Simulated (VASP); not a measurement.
# Si15H2C16 (a cell with a defect) in VASP: a series of runs

The runs below take Si15H2C16 (a cell with a defect) through single point, with PBE.

Program: VASP 6.6.1. These are calculated values, not measurements. Logs are shortened: lines on timing, memory, paths and dates and some standing lists are left out, and cuts for length are marked.

## (1) The cell of the first run

The cell holds a defect, 33 atoms: a = 6.188 Å, b = 6.188 Å, c = 10.129 Å, α = 90.00°, β = 90.00°, γ = 120.00°.

## (2) Single point, PBE

File INCAR:

```
SYSTEM = Si15H2C16
ALGO = Normal
EDIFF = 1E-6
ENCUT = 520
GGA = PE
GGA_COMPAT = .False.
ISIF = 2
ISMEAR = 0
LASPH = .True.
LCHARG = .False.
LREAL = Auto
LWAVE = .False.
NBANDS = 85
NELM = 120
PREC = Accurate
SIGMA = 0.01
```

File KPOINTS:

```
Automatic mesh
0
Gamma
  1 1 1
  0.25 0.25 0.25
```

File POSCAR:

```
Si15H2C16
1.0
    6.1879230315      0.0000000592      0.0000000000
   -3.0939615615      5.3588985092      0.0000000000
    0.0000000000      0.0000000000     10.1287833600
Si C H
15 16 2
Direct
    0.3374390172      0.1659490021      0.9373944319
   -0.0026779431     -0.0048180899      0.6879341426
    0.0046712448      0.0007066132      0.1904405619
    0.3365668773      0.6652645132      0.9378015480
    0.1620090290      0.8316017678      0.4389942938
   -0.0028533010      0.4978683375      0.6880415092
    0.0048682919      0.5043148647      0.1905550851
    0.8364889859      0.1657933802      0.9379181712
    0.6572032848      0.3298723009      0.4367141462
    0.4997670142     -0.0026950343      0.6873015858
    0.5034872297      0.0017398645      0.1870129059
    0.8377694089      0.6656793736      0.9381156758
    0.6609918196      0.8309252634      0.4369414244
    0.4939843394      0.4955771095      0.6851907208
    0.5114779437      0.5060612753      0.1890876240
    0.3330868424      0.1631912679      0.7498040514
    0.1790578142      0.3405489594      0.2370091020
   -0.0132666011     -0.0192781947      0.5027537887
    0.0044633268      0.0015977937      0.0011226018
    0.3323211842      0.6633780872      0.7504164845
    0.1708044389      0.8368206508      0.2513039702
   -0.0126131663      0.5052301233      0.5032230196
    0.0036417650      0.4993275463      0.0022401379
    0.8339424883      0.1636308301      0.7506201462
    0.6712106088      0.3349820580      0.2499006208
    0.4963573080     -0.0020617931      0.5010017870
    0.5025680794     -0.0005324393      0.0006332389
    0.8329035524      0.6635590732      0.7523052436
    0.6710504993      0.8389465299      0.2494538095
    0.5163903070      0.5098625667      0.5007462400
    0.5040634202      0.5000003262      0.0004515617
    0.0933591196      0.1725980306      0.4640453361
    0.0876276801      0.4161095264      0.4628505939
```

Potentials or basis: VASP PAW PBE potentials, release 64 (Si, C, H).

Started as:

```
cat potpaw_PBE.64/Si/POTCAR potpaw_PBE.64/C/POTCAR potpaw_PBE.64/H/POTCAR > POTCAR
mpirun -np 1 vasp_std > vasp.out
```

OUTCAR:

```text
SYSTEM = Si15H2C16
   EDIFF = 1E-6
   ENCUT = 520
   GGA = PE
   ISIF = 2
   ISMEAR = 0
   LASPH = .True.
   LREAL = Auto
   NELM = 120
   PREC = Accurate

 ion  position               nearest neighbor table
   1  0.337  0.166  0.937-  27 1.89  19 1.90  16 1.90  31 1.90  11 3.09   8 3.09  10 3.09   4 3.09
                            12 3.09  12 3.09   4 3.10   8 3.10  14 3.11   2 3.12   3 3.12  15 3.13
   2  0.997  0.995  0.688-  18 1.88  24 1.89  28 1.89  16 1.91   5 3.07   6 3.08  14 3.09  10 3.09
                            12 3.09   8 3.09  10 3.10  14 3.10   6 3.11   1 3.12  13 3.12
   3  0.005  0.001  0.190-  21 1.87  17 1.88  29 1.89  19 1.92  15 3.06   5 3.07   7 3.07  11 3.08
                            13 3.10  11 3.10   7 3.12   8 3.12   1 3.12  12 3.12  15 3.13
   4  0.337  0.665  0.938-  31 1.89  20 1.90  23 1.90  27 1.90  12 3.09   1 3.09   8 3.09   8 3.10
                             1 3.10  10 3.10  12 3.10  14 3.10  11 3.10  15 3.11   6 3.12   7 3.12
   5  0.162  0.832  0.439-  18 1.86  22 1.87  26 1.90  21 1.90   3 3.07   7 3.07   9 3.07   2 3.07
                            13 3.09   6 3.09  13 3.10  10 3.10   9 3.11  11 3.14
   6  0.997  0.498  0.688-  22 1.87  28 1.88  24 1.90  20 1.90   2 3.08  12 3.08  14 3.08  10 3.09
                             5 3.09   8 3.09  10 3.10  14 3.11   2 3.11   4 3.12   9 3.13
   7  0.005  0.504  0.191-  17 1.87  21 1.89  25 1.89  23 1.91  15 3.06   5 3.07   3 3.07  11 3.08
                            12 3.10  11 3.11   9 3.11   3 3.12   4 3.12  15 3.13   8 3.14
   8  0.836  0.166  0.938-  19 1.89  24 1.90  27 1.90  23 1.90   1 3.09  12 3.09  11 3.09   4 3.09
                             2 3.09   6 3.09   4 3.10  12 3.10   1 3.10  10 3.11   3 3.12   7 3.14
   9  0.657  0.330  0.437-  30 1.84  25 1.89  22 1.89  26 1.89  15 3.05  14 3.07   5 3.07  11 3.08
                            13 3.09  13 3.10  10 3.10   7 3.11   5 3.11   6 3.13
  10  0.500  0.997  0.687-  26 1.89  16 1.89  20 1.90  24 1.90  13 3.08   2 3.09  14 3.09   6 3.09
                             1 3.09   5 3.10   4 3.10   6 3.10  14 3.10   9 3.10   2 3.10   8 3.11
  11  0.503  0.002  0.187-  29 1.88  27 1.89  25 1.90  21 1.90   9 3.08   7 3.08  13 3.08   3 3.08
                             1 3.09   8 3.09  15 3.09  15 3.10   4 3.10   3 3.10   7 3.11   5 3.14
  12  0.838  0.666  0.938-  28 1.88  23 1.90  31 1.90  19 1.91   6 3.08  15 3.09   4 3.09   2 3.09
                             8 3.09   1 3.09   1 3.09   8 3.10   4 3.10   7 3.10   3 3.12
  13  0.661  0.831  0.437-  30 1.84  18 1.87  26 1.89  29 1.90  15 3.06  11 3.08  10 3.08   9 3.09
                             5 3.09  14 3.09   5 3.10   9 3.10   3 3.10   2 3.12
  14  0.494  0.496  0.685-  30 1.87  20 1.89  16 1.90  28 1.94   9 3.07   6 3.08   2 3.09  10 3.09
                            13 3.09  10 3.10   4 3.10   2 3.10   1 3.11   6 3.11
  15  0.511  0.506  0.189-  17 1.85  25 1.88  29 1.89  31 1.91   9 3.05  13 3.06   3 3.06   7 3.06
                            12 3.09  11 3.09  11 3.10   4 3.11   7 3.13   3 3.13   1 3.13
  16  0.333  0.163  0.750-  10 1.89  14 1.90   1 1.90   2 1.91
  17  0.179  0.341  0.237-  15 1.85   7 1.87   3 1.88
  18  0.987  0.981  0.503-  32 1.10   5 1.86  13 1.87   2 1.88
  19  0.004  0.002  0.001-   8 1.89   1 1.90  12 1.91   3 1.92
  20  0.332  0.663  0.750-  14 1.89   4 1.90  10 1.90   6 1.90
  21  0.171  0.837  0.251-   3 1.87   7 1.89  11 1.90   5 1.90
  22  0.987  0.505  0.503-  33 1.09   5 1.87   6 1.87   9 1.89
  23  0.004  0.499  0.002-  12 1.90   4 1.90   8 1.90   7 1.91
  24  0.834  0.164  0.751-   2 1.89   8 1.90   6 1.90  10 1.90
  25  0.671  0.335  0.250-  15 1.88   7 1.89   9 1.89  11 1.90
  26  0.496  0.998  0.501-  10 1.89  13 1.89   9 1.89   5 1.90
  27  0.503  0.999  0.001-  11 1.89   1 1.89   8 1.90   4 1.90
  28  0.833  0.664  0.752-  12 1.88   6 1.88   2 1.89  14 1.94
  29  0.671  0.839  0.249-  11 1.88   3 1.89  15 1.89  13 1.90
  30  0.516  0.510  0.501-  13 1.84   9 1.84  14 1.87
  31  0.504  0.500  0.000-   4 1.89  12 1.90   1 1.90  15 1.91
  32  0.093  0.173  0.464-  18 1.10
  33  0.088  0.416  0.463-  22 1.09

  LATTYP: Found a hexagonal cell.
 ALAT       =     6.1879230315
 C/A-ratio  =     1.6368631782

  Lattice vectors:

 A1 = (   6.1879230315,   0.0000000592,   0.0000000000)
 A2 = (  -3.0939615615,   5.3588985092,   0.0000000000)
 A3 = (   0.0000000000,   0.0000000000,  10.1287833600)

Analysis of symmetry for initial positions (statically):
=====================================================================
 Subroutine PRICEL returns:
 Original cell was already a primitive cell.

 Routine SETGRP: Setting up the symmetry group for a
 hexagonal supercell.

 Subroutine GETGRP returns: Found  1 space group operations
 (whereof  1 operations were pure point group operations)
 out of a pool of 24 trial point group operations.

The static configuration has the point symmetry C_1 .

Analysis of symmetry for dynamics (positions and initial velocities):
=====================================================================
 Subroutine PRICEL returns:
 Original cell was already a primitive cell.

 Routine SETGRP: Setting up the symmetry group for a
 hexagonal supercell.

 Subroutine GETGRP returns: Found  1 space group operations
 (whereof  1 operations were pure point group operations)
[... 94 lines left out ...]

 KPOINTS: Automatic mesh

Automatic generation of k-mesh.
 Grid dimensions read from file:
 generate k-points for:    1    1    1

 Generating k-lattice:

  Cartesian coordinates                     Fractional coordinates (reciprocal lattice)
     0.161605112  0.093302757  0.000000000     1.000000000  0.000000000  0.000000000
    -0.000000002  0.186605511  0.000000000     0.000000000  1.000000000  0.000000000
     0.000000000  0.000000000  0.098728541     0.000000000  0.000000000  1.000000000

  Length of vectors
     0.186605511  0.186605511  0.098728541

  Shift w.r.t. Gamma in fractional coordinates (k-lattice)
     0.250000000  0.250000000  0.250000000

 Subroutine IBZKPT returns following result:
 ===========================================

 Found      6 irreducible k-points:

 Following reciprocal coordinates:
            Coordinates               Weight
  0.250000  0.250000  0.250000      2.000000
 -0.250000  0.500000  0.250000      2.000000
  0.500000  0.250000  0.250000      2.000000
 -0.250000 -0.250000  0.250000      2.000000
  0.250000  0.500000  0.250000      2.000000
  0.500000 -0.250000  0.250000      2.000000
   k-points           NKPTS =      6   k-points in BZ     NKDIM =      6   number of bands    NBANDS=     85
   number of dos      NEDOS =    301   number of ions     NIONS =     33
   total plane-waves  NPLWV = 184320
   dimension x,y,z NGX =    48 NGY =   48 NGZ =   80
   dimension x,y,z NGXF=    96 NGYF=   96 NGZF=  160
   ions per type =              15  16   2
   NGX,Y,Z   is equivalent  to a cutoff of  12.90, 12.90, 13.13 a.u.
   NGXF,Y,Z  is equivalent  to a cutoff of  25.79, 25.79, 26.26 a.u.
 SYSTEM =  Si15H2C16
   PREC   = accura    normal or accurate (medium, high low for compatibility)
   ISTART =      0    job   : 0-new  1-cont  2-samecut
   ICHARG =      2    charge: 1-file 2-atom 10-const
   ISPIN  =      1    spin polarized calculation?
   LNONCOLLINEAR =      F non collinear calculations
   LSORBIT =      F    spin-orbit coupling
   LASPH  =      T    aspherical Exc in radial PAW
   ENCUT  =  520.0 eV  38.22 Ry    6.18 a.u.  11.51 11.51 18.83*2*pi/ulx,y,z
   NELM   =    120;   NELMIN=  2; NELMDL= -5     # of ELM steps
   EDIFF  = 0.1E-05   stopping-criterion for ELM
   LREAL  =      T    real-space projection
   EDIFFG = 0.1E-04   stopping-criterion for IOM
   NSW    =      0    number of steps for IOM
   IBRION =     -1    ionic relax: 0-MD 1-quasi-New 2-CG
   NFREE  =      0    steps in history (QN), initial steepest desc. (CG)
   ISIF   =      2    stress and relaxation
   ISYM   =      2    0-nonsym 1-usesym 2-fastsym
   POTIM  = 0.5000    time-step for ionic-motion
   TEBEG  =    0.0;   TEEND  =   0.0 temperature during run
   PSTRESS=    0.0 pullay stress
   NELECT =     126.0000    total number of electrons
   NUPDOWN=      -1.0000    fix difference up-down
   EMIN   =  10.00;   EMAX   =-10.00  energy-range for DOS
   EFERMI =   0.00;   METHOD = LEGACY
   ISMEAR =     0;   SIGMA  =   0.01  broadening in eV -4-tet -1-fermi 0-gaus
   EFERMI_NEDOS =   21; number of points for ismear=-14 and -15
   IALGO  =     38    algorithm
   IMIX   =      4    mixing-type and parameters
     AMIX     =   0.40;   BMIX     =  1.00
     AMIX_MAG =   1.60;   BMIX_MAG =  1.00
  volume/ion in A,a.u.               =      10.18        68.68
  Fermi-wavevector in a.u.,A,eV,Ry     =   1.180699  2.231197 18.967196  1.394050
  Thomas-Fermi vector in A             =   2.316986
   LORBIT       =      0    0 simple, 1 ext, 2 COOP (PROOUT), +10 PAW based schemes
   GGA     = PE    functional components
   LHFCALC =     F    Hartree Fock is set to
   AEXX    =    0.0000 exact exchange contribution
   IVDW    =     0    specifies the selected vdW correction
   LEPSILON=     F    determine dielectric tensor
   LRPA    =     F    only Hartree local field effects (RPA)
 non-spin polarized calculation
 Gauss-broadening in eV      SIGMA  =   0.01
  energy-cutoff  :      520.00
  volume of cell :      335.88
 maximum number of plane-waves:      9024
 NGX is ok and might be reduce to    48

 number of electron     126.0000001 magnetization

 Free energy of the ion-electron system (eV)
  ---------------------------------------------------
  ext. energy  EPLUGINS =         0.00000000
  ---------------------------------------------------
  free energy    TOTEN  =      -243.52014716 eV

  energy without entropy =     -243.52014716  energy(sigma->0) =     -243.52014716

 E-fermi :   7.3688     XC(G=0): -11.1649

 val. band max:        7.3243760820   @ k =   0.2500   0.5000   0.2500
 cond. band min:       7.7145939036   @ k =   0.5000  -0.2500   0.2500
 fundamental gap:      0.3902178216
 Fermi energy:         7.3687841591

 k-point     1 :       0.2500    0.2500    0.2500
  band No.  band energies     occupation
      1      -7.0130      2.00000
      2      -6.4368      2.00000
      3      -6.0720      2.00000
      4      -5.9274      2.00000
      5      -5.5290      2.00000
      6      -5.3579      2.00000
[... 457 lines left out ...]
     74      13.0474      0.00000
     75      13.2324      0.00000
 [bands above 75 left out]

------------------------ aborting loop because EDIFF is reached ----------------------------------------

  FORCE on cell =-STRESS in cart. coord.  units (eV):
  Direction    XX          YY          ZZ          XY          YZ          ZX
  --------------------------------------------------------------------------------------
  -------------------------------------------------------------------------------------
  Total       -0.3573252     -0.3784949      5.1367214     -2.0903206     -1.9387843     -3.2406381
  in kB       -1.7044982     -1.8054810     24.5029781     -9.9711617     -9.2483094    -15.4583592
  external PRESSURE =       6.9976663 kB  Pullay stress =       0.0000000 kB

 VOLUME and BASIS-vectors are now :
 -----------------------------------------------------------------------------
  energy-cutoff  :      520.00
  volume of cell :      335.88
      direct lattice vectors                 reciprocal lattice vectors
     6.187923031  0.000000059  0.000000000     0.161605112  0.093302757  0.000000000
    -3.093961562  5.358898509  0.000000000    -0.000000002  0.186605511  0.000000000
     0.000000000  0.000000000 10.128783360     0.000000000  0.000000000  0.098728541

 POSITION                                       TOTAL-FORCE (eV/Angst)
 -----------------------------------------------------------------------------------
      1.57461      0.88930      9.49467        -0.132641      0.080271     -0.007242
      3.09230      5.33308      6.96794         0.111929      0.036394     -0.009284
      0.02672      0.00379      1.92893        -0.079754      0.167995     -0.058197
      0.02435      3.56509      9.49879        -0.043480      0.068947      0.014102
     -1.57044      4.45647      4.44648         0.164412     -0.167290     -0.004993
      4.62988      2.66803      6.96902         0.141722     -0.091400     -0.067303
[... 25 lines left out ...]
      0.04369      0.92494      4.70021        -0.017655     -0.009334      0.044645
     -0.74519      2.22989      4.68811         0.155703     -0.051321     -0.034725
 -----------------------------------------------------------------------------------
    total drift:                               -0.050384     -0.014572     -0.020531

  FREE ENERGIE OF THE ION-ELECTRON SYSTEM (eV)
  ---------------------------------------------------
  free  energy   TOTEN  =      -243.5201471643 eV

  energy  without entropy=     -243.5201471643  energy(sigma->0) =     -243.52014716
```

Run time: 8.9 min. Hardware: 1 thread of Intel Xeon 8481C, shared host; peak memory 0.47 GiB.

What came out:

```
Free energy            : -243.5201 eV
Pressure               : 0.7 GPa
Largest force          : 0.375 eV/Å
Band gap on the k mesh : 0.39 eV
```

Forces on the atoms (eV/Å):
```
Si  -0.133  0.080 -0.007
Si   0.112  0.036 -0.009
Si  -0.080  0.168 -0.058
Si  -0.043  0.069  0.014
Si   0.164 -0.167 -0.005
Si   0.142 -0.091 -0.067
Si  -0.025  0.000  0.119
Si  -0.083  0.005  0.015
Si   0.254  0.032  0.043
Si   0.042  0.015 -0.006
Si  -0.116  0.089  0.002
Si  -0.259  0.084  0.154
Si  -0.182  0.019 -0.190
Si   0.030 -0.119  0.103
Si  -0.199 -0.051 -0.043
C   -0.135  0.055  0.004
C    0.080 -0.071 -0.055
C    0.162  0.285  0.182
C    0.054 -0.134  0.034
C   -0.132  0.074 -0.006
C    0.142 -0.104 -0.026
C   -0.118  0.052  0.039
C    0.071 -0.029 -0.172
C   -0.162  0.082  0.022
C    0.123 -0.090 -0.030
C   -0.037  0.031  0.008
C    0.072 -0.047 -0.002
C   -0.199 -0.009 -0.190
C    0.191 -0.091  0.088
C    0.000 -0.140  0.036
C    0.124  0.029 -0.003
H   -0.018 -0.009  0.045
H    0.156 -0.051 -0.035
```

Levels at points of the mesh, in eV from the valence-band top:
```tsv
k point	band 59	band 60	band 61	band 62	band 63	band 64	band 65	band 66	band 67	band 68
(0.25, 0.25, 0.25)	-1.27	-1.07	-0.94	-0.67	-0.13	0.39	3.83	4.02	4.23	4.39
```

Caveat: the k points lie up to 0.59 Å⁻¹ apart.

(Continued in part 2 of 2.)
